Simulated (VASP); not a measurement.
Wanted: the native input for a VASP 6.6.1 run.

- Task: single point
- Functional: PBE
- Potentials or basis: VASP PAW PBE potentials, release 64 (Cr_pv)
- Cutoff: 520 eV
- k mesh: 9 × 9 × 39
- Occupations: gaussian, width 0.1 eV
- Spin: no spin polarisation
- Dipole correction: no
- Further INCAR settings: ALGO = Fast; EDIFF = 1e-07; NBANDS = 12

The structure of Cr lies in POSCAR:

```
Cr
1.0
    3.8679400288      0.0000002070      0.0016654672
   -1.9339698351      3.3497344288     -0.0016654671
   -1.9335983861      1.1163635487      0.8569588523
Cr
1
Direct
    0.0000000000      0.0000000000      0.0000000000
```

These files were run (other wordings do the same):

INCAR

```
SYSTEM = Cr
ALGO = Fast ; EDIFF = 1E-7
ENCUT = 520 ; GGA = PE
ISIF = 2 ; ISMEAR = 0
LASPH = .TRUE. ; LCHARG = .TRUE.
LELF = .TRUE. ; LREAL = .FALSE.
LVHAR = .TRUE. ; LWAVE = .FALSE.
NBANDS = 12 ; NELM = 100
PREC = Accurate ; SIGMA = 0.1
```

KPOINTS

```
k-points
0
G
  9 9 39
  0 0 0
```

Potentials or basis: VASP PAW PBE potentials, release 64 (Cr_pv).

Launch:

```console
$ cat potpaw_PBE.64/Cr_pv/POTCAR > POTCAR
$ mpirun -np 1 vasp_std > vasp.out
```

Results of the run:

| Item | Value |
| --- | --- |
| Pressure | 11.2 GPa |
| Band gap on the k mesh | zero (band 6 reaches 13.42 eV, above the bottom of band 7 at 10.90 eV) |

Caveat: the run has no spin polarisation.

Wall time 5.2 min on 1 thread of AMD EPYC 7R43 64-Core Processor (Zen 3), on a shared host, peak memory 0.22 GiB.
